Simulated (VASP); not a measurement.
# SrO in VASP: notebook

SrO is run at these levels: PBE+D3(BJ); tasks: relaxation of the atoms, single point.

All numbers are computed with VASP 6.6.1; they aren't measurements. Logs are shortened: lines on timing, memory, paths and dates and some standing lists are left out, and cuts for length are marked.

## Step 1: The cell of the first run

The cell holds a slab with vacuum, 24 atoms: a = 7.282 Å, b = 7.282 Å, c = 21.149 Å, α = 90.00°, β = 90.00°, γ = 90.00°.

## Step 2: Relaxation of the atoms, PBE+D3(BJ)

INCAR

```
PREC = Accurate ; ENCUT = 520
EDIFF = 1E-6 ; ISMEAR = 0
SIGMA = 0.05 ; LREAL = Auto
LASPH = True ; NELM = 100
ALGO = Normal ; ISIF = 2
LWAVE = False ; LCHARG = False
LDIPOL = True ; IDIPOL = 3
DIPOL = 0.5 0.5 0.500 ; GGA = PE
IVDW = 12 ; IBRION = 2
NSW = 90 ; EDIFFG = -0.03
```

KPOINTS

```
regular mesh
0
Gamma
  2 2 1
```

POSCAR

```
SrO
1.0
    7.2816362033      0.0000000000      0.0000000000
    0.0000000000      7.2816362033      0.0000000000
    0.0000000000      0.0000000000     21.1488943375
Sr O
12 12
Selective dynamics
Direct
    0.2500000000      0.2500000000      0.3782703659  F F F
    0.2500000000      0.7500000000      0.3782703659  F F F
    0.7500000000      0.2500000000      0.3782703659  F F F
    0.7500000000      0.7500000000      0.3782703659  F F F
    0.5000000000      0.5000000000      0.5000000000  T T T
    0.5000000000      0.0000000000      0.5000000000  T T T
    0.0000000000      0.5000000000      0.5000000000  T T T
    0.0000000000      0.0000000000      0.5000000000  T T T
    0.7500000000      0.7500000000      0.6217296341  T T T
    0.7500000000      0.2500000000      0.6217296341  T T T
    0.2500000000      0.7500000000      0.6217296341  T T T
    0.2500000000      0.2500000000      0.6217296341  T T T
    0.5000000000      0.5000000000      0.3782703659  F F F
    0.5000000000      0.0000000000      0.3782703659  F F F
    0.0000000000      0.5000000000      0.3782703659  F F F
    0.0000000000      0.0000000000      0.3782703659  F F F
    0.7500000000      0.7500000000      0.5000000000  T T T
    0.7500000000      0.2500000000      0.5000000000  T T T
    0.2500000000      0.7500000000      0.5000000000  T T T
    0.2500000000      0.2500000000      0.5000000000  T T T
    0.0000000000      0.0000000000      0.6217296341  T T T
    0.0000000000      0.5000000000      0.6217296341  T T T
    0.5000000000      0.0000000000      0.6217296341  T T T
    0.5000000000      0.5000000000      0.6217296341  T T T
```

Potentials or basis: VASP PAW PBE potentials, release 64 (Sr_sv, O).

The run is started by

```sh
$ cat potpaw_PBE.64/Sr_sv/POTCAR potpaw_PBE.64/O/POTCAR > POTCAR
$ mpirun -np 4 vasp_std > vasp.out
```

OUTCAR:

```text
PREC = Accurate
   ENCUT = 520
   EDIFF = 1E-6
   ISMEAR = 0
   LREAL = Auto
   LASPH = True
   NELM = 100
   ISIF = 2
   GGA = PE
   IVDW = 12
   IBRION = 2
   NSW = 90
   EDIFFG = -0.03
 IVDW          = 12

 ion  position               nearest neighbor table
   1  0.250  0.250  0.378-  13 2.57  14 2.57  15 2.57  16 2.57  20 2.57   3 3.64   2 3.64   2 3.64
                             3 3.64   8 3.64   5 3.64   6 3.64   7 3.64
   2  0.250  0.750  0.378-  13 2.57  14 2.57  15 2.57  16 2.57  19 2.57   4 3.64   1 3.64   1 3.64
                             4 3.64   8 3.64   5 3.64   6 3.64   7 3.64
   3  0.750  0.250  0.378-  13 2.57  14 2.57  15 2.57  16 2.57  18 2.57   4 3.64   1 3.64   4 3.64
                             1 3.64   8 3.64   5 3.64   6 3.64   7 3.64
   4  0.750  0.750  0.378-  13 2.57  14 2.57  15 2.57  16 2.57  17 2.57   3 3.64   2 3.64   3 3.64
                             2 3.64   8 3.64   5 3.64   6 3.64   7 3.64
   5  0.500  0.500  0.500-  17 2.57  18 2.57  19 2.57  20 2.57  13 2.57  24 2.57   6 3.64   7 3.64
                             6 3.64   7 3.64   3 3.64   4 3.64   1 3.64   2 3.64   9 3.64  10 3.64
   6  0.500  0.000  0.500-  17 2.57  18 2.57  19 2.57  20 2.57  14 2.57  23 2.57   5 3.64   8 3.64
                             5 3.64   8 3.64   3 3.64   4 3.64   1 3.64   2 3.64   9 3.64  10 3.64
   7  0.000  0.500  0.500-  17 2.57  18 2.57  19 2.57  20 2.57  15 2.57  22 2.57   5 3.64   8 3.64
                             8 3.64   5 3.64   3 3.64   4 3.64   1 3.64   2 3.64   9 3.64  10 3.64
   8  0.000  0.000  0.500-  17 2.57  18 2.57  19 2.57  20 2.57  16 2.57  21 2.57   6 3.64   7 3.64
                             7 3.64   6 3.64   3 3.64   4 3.64   1 3.64   2 3.64   9 3.64  10 3.64
   9  0.750  0.750  0.622-  21 2.57  22 2.57  23 2.57  24 2.57  17 2.57  11 3.64  10 3.64  10 3.64
[... 26 lines left out ...]
 A1 = (   7.2816362033,   0.0000000000,   0.0000000000)
 A2 = (   0.0000000000,   7.2816362033,   0.0000000000)
 A3 = (   0.0000000000,   0.0000000000,  21.1488943375)

Analysis of symmetry for initial positions (statically):
=====================================================================
 Subroutine PRICEL returns following result:

  LATTYP: Found a simple tetragonal cell.
 ALAT       =     3.6408181016
 C/A-ratio  =     5.8088302538
[... 12 lines left out ...]
 Subroutine GETGRP returns: Found 16 space group operations
 (whereof 16 operations were pure point group operations)
 out of a pool of 16 trial point group operations.

The static configuration has the point symmetry D_4h.

Analysis of symmetry for dynamics (positions and initial velocities):
=====================================================================
 Subroutine PRICEL returns following result:

  LATTYP: Found a simple tetragonal cell.
 ALAT       =     3.6408181016
 C/A-ratio  =     5.8088302538
[... 12 lines left out ...]
 Subroutine GETGRP returns: Found 16 space group operations
 (whereof 16 operations were pure point group operations)
 out of a pool of 16 trial point group operations.

The dynamic configuration has the point symmetry D_4h.

Analysis of constrained symmetry for selective dynamics:
=====================================================================
 Subroutine PRICEL returns following result:

  LATTYP: Found a simple tetragonal cell.
 ALAT       =     3.6408181016
 C/A-ratio  =     5.8088302538
[... 12 lines left out ...]
 Subroutine GETGRP returns: Found  8 space group operations
 (whereof  8 operations were pure point group operations)
 out of a pool of 16 trial point group operations.

The constrained configuration has the point symmetry C_4v.

 Subroutine INISYM returns: Found  8 space group operations
 (whereof  8 operations are pure point group operations),
 and found     4 'primitive' translations

----------------------------------------------------------------------------------------

                                     Primitive cell

  volume of cell :     280.3404

  direct lattice vectors                    reciprocal lattice vectors
     3.640818102  0.000000000  0.000000000     0.274663543  0.000000000  0.000000000
     0.000000000  3.640818102  0.000000000     0.000000000  0.274663543  0.000000000
     0.000000000  0.000000000 21.148894337     0.000000000  0.000000000  0.047283796

  length of vectors
     3.640818102  3.640818102 21.148894337     0.274663543  0.274663543  0.047283796

  position of ions in fractional coordinates (direct lattice)
     0.500000000  0.500000000  0.378270366
     0.000000000  0.000000000  0.500000000
     0.500000000  0.500000000  0.621729634
     0.000000000  0.000000000  0.378270366
     0.500000000  0.500000000  0.500000000
     0.000000000  0.000000000  0.621729634

  ion indices of the primitive-cell ions
   primitive index   ion index
                 1           1
[... 57 lines left out ...]
   EDIFFG = -.3E-01   stopping-criterion for IOM
   NSW    =     90    number of steps for IOM
   IBRION =      2    ionic relax: 0-MD 1-quasi-New 2-CG
   NFREE  =      1    steps in history (QN), initial steepest desc. (CG)
   ISIF   =      2    stress and relaxation
   ISYM   =      2    0-nonsym 1-usesym 2-fastsym
   POTIM  = 0.5000    time-step for ionic-motion
   TEBEG  =    0.0;   TEEND  =   0.0 temperature during run
   PSTRESS=    0.0 pullay stress
   NELECT =     192.0000    total number of electrons
   NUPDOWN=      -1.0000    fix difference up-down
   EMIN   =  10.00;   EMAX   =-10.00  energy-range for DOS
   EFERMI =   0.00;   METHOD = LEGACY
   ISMEAR =     0;   SIGMA  =   0.05  broadening in eV -4-tet -1-fermi 0-gaus
   EFERMI_NEDOS =   21; number of points for ismear=-14 and -15
   IALGO  =     38    algorithm
   IMIX   =      4    mixing-type and parameters
     AMIX     =   0.40;   BMIX     =  1.00
     AMIX_MAG =   1.60;   BMIX_MAG =  1.00
  volume/ion in A,a.u.               =      46.72       315.31
  Fermi-wavevector in a.u.,A,eV,Ry     =   0.909062  1.717878 11.243762  0.826393
  Thomas-Fermi vector in A             =   2.033062
   LORBIT       =      0    0 simple, 1 ext, 2 COOP (PROOUT), +10 PAW based schemes
   GGA     = PE    functional components
   LHFCALC =     F    Hartree Fock is set to
   AEXX    =    0.0000 exact exchange contribution
   IVDW    =    12    specifies the selected vdW correction
   LEPSILON=     F    determine dielectric tensor
   LRPA    =     F    only Hartree local field effects (RPA)
 conjugate gradient relaxation of ions
 non-spin polarized calculation
 Gauss-broadening in eV      SIGMA  =   0.05
  energy-cutoff  :      520.00
  volume of cell :     1121.36
 maximum number of plane-waves:     30223
   NGX = 27   NGY = 27   NGZ = 79

--------------------------------------- Ionic step        1  -------------------------------------------

 number of electron     191.9999932 magnetization

 Free energy of the ion-electron system (eV)
  ---------------------------------------------------
  ext. energy  EPLUGINS =         0.00000000
  ---------------------------------------------------
  free energy    TOTEN  =      -141.27554294 eV

  energy without entropy =     -141.27554294  energy(sigma->0) =     -141.27554294

------------------------ aborting loop because EDIFF is reached ----------------------------------------

 Edisp (eV)   -3.97428

 E8    (eV) :    -1.9941
[... 47 lines left out ...]
  FREE ENERGIE OF THE ION-ELECTRON SYSTEM (eV)
  ---------------------------------------------------
  free  energy   TOTEN  =      -145.2498254364 eV

  energy  without entropy=     -145.2498254364  energy(sigma->0) =     -145.24982544

 dipolmoment           0.000000      0.000000      0.000020 electrons x Angstroem

--------------------------------------- Ionic step        2  -------------------------------------------

 number of electron     191.9999929 magnetization

------------------------ aborting loop because EDIFF is reached ----------------------------------------

 vacuum level on the upper side and lower side of the slab       (xc-potential included)        -0.237        -0.042

 Edisp (eV)   -3.97338

 E8    (eV) :    -1.9933

  FORCE on cell =-STRESS in cart. coord.  units (eV):
  Direction    XX          YY          ZZ          XY          YZ          ZX
  --------------------------------------------------------------------------------------
  -------------------------------------------------------------------------------------
  Total      -8.93805    -8.93805    -3.30360    -0.00000     0.00000    -0.00000
  in kB     -12.77050   -12.77050    -4.72012    -0.00000     0.00000    -0.00000
  external pressure =      -10.09 kB  Pullay stress =        0.00 kB
[... 101 lines left out ...]
  FREE ENERGIE OF THE ION-ELECTRON SYSTEM (eV)
  ---------------------------------------------------
  free  energy   TOTEN  =      -145.2770758420 eV

  energy  without entropy=     -145.2770758420  energy(sigma->0) =     -145.27707584

[... ionic steps 4 to 8 ...]

--------------------------------------- Ionic step        9  -------------------------------------------

 number of electron     191.9999930 magnetization

------------------------ aborting loop because EDIFF is reached ----------------------------------------
[... 119 lines left out ...]
--------------------------------------- Ionic step       11  -------------------------------------------

 number of electron     191.9999927 magnetization

 dipolmoment           0.000000      0.000000     -0.081397 electrons x Angstroem

 Free energy of the ion-electron system (eV)
  ---------------------------------------------------
  ext. energy  EPLUGINS =         0.00000000
  ---------------------------------------------------
  free energy    TOTEN  =      -141.30172513 eV

  energy without entropy =     -141.30172513  energy(sigma->0) =     -141.30172513

 E-fermi :  -1.2705     XC(G=0):  -4.3060

 val. band max:       -1.5819766618   @ k =   0.0000   0.0000   0.0000
 cond. band min:       0.7399926266   @ k =   0.0000   0.0000   0.0000
 fundamental gap:      2.3219692885
 Fermi energy:        -1.2705498003

 k-point     1 :       0.0000    0.0000    0.0000
  band No.  band energies     occupation
      1     -34.6424      2.00000
      2     -34.5950      2.00000
      3     -34.5950      2.00000
      4     -34.5562      2.00000
      5     -34.5388      2.00000
      6     -34.4909      2.00000
[... 322 lines left out ...]
    107       3.1114      0.00000
    108       3.1114      0.00000
 [bands above 108 left out]

------------------------ aborting loop because EDIFF is reached ----------------------------------------

 vacuum level on the upper side and lower side of the slab       (xc-potential included)        -0.141         0.130

 Edisp (eV)   -3.99119

 E8    (eV) :    -2.0023

  FORCE on cell =-STRESS in cart. coord.  units (eV):
  Direction    XX          YY          ZZ          XY          YZ          ZX
  --------------------------------------------------------------------------------------
  -------------------------------------------------------------------------------------
  Total      -8.28727    -8.28727    -0.83360    -0.00000     0.00000    -0.00000
  in kB     -11.84067   -11.84067    -1.19103    -0.00000     0.00000    -0.00000
  external pressure =       -8.29 kB  Pullay stress =        0.00 kB
[... 39 lines left out ...]
  FREE ENERGIE OF THE ION-ELECTRON SYSTEM (eV)
  ---------------------------------------------------
  free  energy   TOTEN  =      -145.2929111259 eV

  energy  without entropy=     -145.2929111259  energy(sigma->0) =     -145.29291113

 reached required accuracy - stopping structural energy minimisation

 vacuum level on the upper side and lower side of the slab         1.865         2.142
```

Run time: 37 min. Hardware: 4 MPI ranks of Intel Xeon Platinum 8488C (Sapphire Rapids), shared host; peak memory 0.42 GiB.

Results:

| Item | Value |
| --- | --- |
| Free energy | -145.2929 eV |
| Energy gained by relaxing | 1.8 meV/atom |
| Ionic steps | 11 |
| Band gap on the k mesh | 2.32 eV |
| Dispersion energy per atom | -0.166 eV |

Step by step:
| step | energy change (eV) | largest force on free atoms (eV/Å) | pressure (GPa) |
| --- | --- | --- | --- |
| 1 | 0.0000 | 0.3275 | -1.01 |
| 2 | -0.0205 | 0.1926 | -1.01 |
| 3 | -0.0273 | 0.0882 | -1.01 |
| 4 | -0.0311 | 0.0794 | -1.00 |
| 5 | -0.0331 | 0.0715 | -0.98 |
| 6 | -0.0315 | 0.1525 | -0.94 |
| 7 | -0.0334 | 0.0667 | -0.97 |
| 8 | -0.0365 | 0.0626 | -0.94 |
| 9 | -0.0387 | 0.0547 | -0.88 |
| 10 | -0.0403 | 0.0455 | -0.87 |
| 11 | -0.0431 | 0.0235 | -0.83 |

Final structure:
```
CELL_PARAMETERS angstrom
7.28164 0.00000 0.00000
0.00000 7.28164 0.00000
0.00000 0.00000 21.14889
ATOMIC_POSITIONS crystal
Sr 0.25000 0.25000 0.37827
Sr 0.25000 0.75000 0.37827
Sr 0.75000 0.25000 0.37827
Sr 0.75000 0.75000 0.37827
Sr 0.50000 0.50000 0.49903
Sr 0.50000 0.00000 0.49903
Sr 0.00000 0.50000 0.49903
Sr 0.00000 0.00000 0.49903
Sr 0.75000 0.75000 0.62044
Sr 0.75000 0.25000 0.62044
Sr 0.25000 0.75000 0.62044
Sr 0.25000 0.25000 0.62044
O 0.50000 0.50000 0.37827
O 0.50000 0.00000 0.37827
O 0.00000 0.50000 0.37827
O 0.00000 0.00000 0.37827
O 0.75000 0.75000 0.49950
O 0.75000 0.25000 0.49950
O 0.25000 0.75000 0.49950
O 0.25000 0.25000 0.49950
O 0.00000 0.00000 0.61825
O 0.00000 0.50000 0.61825
O 0.50000 0.00000 0.61825
O 0.50000 0.50000 0.61825
```

Levels at points of the mesh, in eV from the valence-band top:
```tsv
k point	band 94	band 95	band 96	band 97	band 98	band 99
(0.00, 0.00, 0.00)	-0.12	0.00	0.00	2.32	2.74	3.31
(0.50, 0.00, 0.00)	-0.47	-0.36	-0.36	3.05	3.05	3.40
(0.50, 0.50, 0.00)	-0.26	-0.26	-0.26	3.66	3.66	3.66
```

Caveat: the k points lie up to 0.43 Å⁻¹ apart.

## Step 3: Single point, PBE+D3(BJ)

This run uses another cell than the first one.

INCAR

```
  PREC = Accurate
  ENCUT = 520
  EDIFF = 1E-6
  ISMEAR = 0
  SIGMA = 0.05
  LREAL = Auto
  LASPH = T
  NELM = 80
  ALGO = Normal
  ISIF = 2
  LWAVE = F
  LCHARG = T
  LDIPOL = T
  IDIPOL = 3
  DIPOL = 0.5 0.5 0.455
  GGA = PE
  IVDW = 12
  LELF = T
  LVHAR = T
  LVACPOTAV = T
  NBANDS = 114
```

KPOINTS is that of step 2.

POSCAR

```
SrO
1.0
    7.2816362033      0.0000000000      0.0000000000
    0.0000000000      7.2816362033      0.0000000000
    0.0000000000      0.0000000000     23.1488943375
Sr O
12 12
Direct
    0.2500000000      0.2500000000      0.3455888598
    0.2500000000      0.7500000000      0.3455888598
    0.7500000000      0.2500000000      0.3455888598
    0.7500000000      0.7500000000      0.3455888598
    0.4999344648      0.4997728493      0.4551921204
    0.4999558322      0.0000885035      0.4551096705
    0.0000703139      0.4997664506      0.4551654672
    0.0000602053      0.0001025424      0.4550134349
    0.7504138049      0.7505168761      0.5655348116
    0.7506472292      0.2492132708      0.5658085980
    0.2496611600      0.7505528647      0.5655678348
    0.2492482077      0.2489756954      0.5660121704
    0.5000000000      0.5000000000      0.3455888598
    0.5000000000      0.0000000000      0.3455888598
    0.0000000000      0.5000000000      0.3455888598
    0.0000000000      0.0000000000      0.3455888598
    0.7501245643      0.7499324567      0.4555900731
    0.7499783044      0.2500114607      0.4556695356
    0.2499246486      0.7499246352      0.4556133650
    0.2500738338      0.2500062949      0.4556138906
    0.0001473340      0.0003661357      0.5633947355
    0.0000916228      0.4998544409      0.5634107830
    0.5000269613      0.0000962388      0.5631419306
    0.5005018587      0.5016391200      0.5637760660
```

Potentials or basis: VASP PAW PBE potentials, release 64 (Sr_sv, O).

The run is started by

```sh
$ cat potpaw_PBE.64/Sr_sv/POTCAR potpaw_PBE.64/O/POTCAR > POTCAR
$ mpirun -np 4 vasp_std > vasp.out
```

Wall time 9.2 min (4 MPI ranks of Intel Xeon Platinum 8259CL at 2.50GHz (Skylake/Cascade Lake), shared host); peak memory 0.47 GiB.

It converged, with:

* Free energy: -145.2861 eV
* Largest force: 0.287 eV/Å
* Band gap on the k mesh: 2.31 eV
* Dispersion energy per atom: -0.167 eV

Forces in eV/Å, atoms in the order of the input:
```
Sr   0.003  0.004 -0.287
Sr   0.002 -0.005 -0.282
Sr  -0.003  0.004 -0.284
Sr  -0.002 -0.006 -0.280
Sr   0.003  0.008  0.032
Sr   0.002 -0.005 -0.009
Sr  -0.002  0.006 -0.001
Sr  -0.002 -0.005 -0.008
Sr  -0.037 -0.053  0.037
Sr  -0.052  0.068  0.009
Sr   0.041 -0.058  0.033
Sr   0.058  0.077 -0.011
O    0.000 -0.001  0.226
O    0.000  0.002  0.217
O    0.000 -0.003  0.221
O    0.000  0.003  0.222
O    0.003  0.008 -0.007
O    0.006 -0.007 -0.005
O   -0.003  0.008 -0.007
O   -0.007 -0.007  0.008
O    0.004  0.008  0.048
O    0.006 -0.007  0.043
O   -0.003  0.015  0.073
O   -0.016 -0.053  0.011
```

Levels at points of the mesh, in eV from the valence-band top:
```csv
k point,band 92,band 93,band 94,band 95,band 96,band 97,band 98,band 99,band 100,band 101
"(0.00, 0.00, 0.00)",-0.15,-0.15,-0.11,0.00,0.00,2.31,2.74,3.31,3.67,3.67
"(0.50, 0.00, 0.00)",-0.53,-0.46,-0.45,-0.35,-0.34,3.03,3.04,3.41,3.41,4.42
"(0.00, 0.50, 0.00)",-0.53,-0.46,-0.45,-0.35,-0.34,3.03,3.05,3.41,3.41,4.41
"(0.50, 0.50, 0.00)",-0.39,-0.26,-0.26,-0.26,-0.26,3.63,3.63,3.64,3.66,4.00
```

Caveat: the k points lie up to 0.43 Å⁻¹ apart.
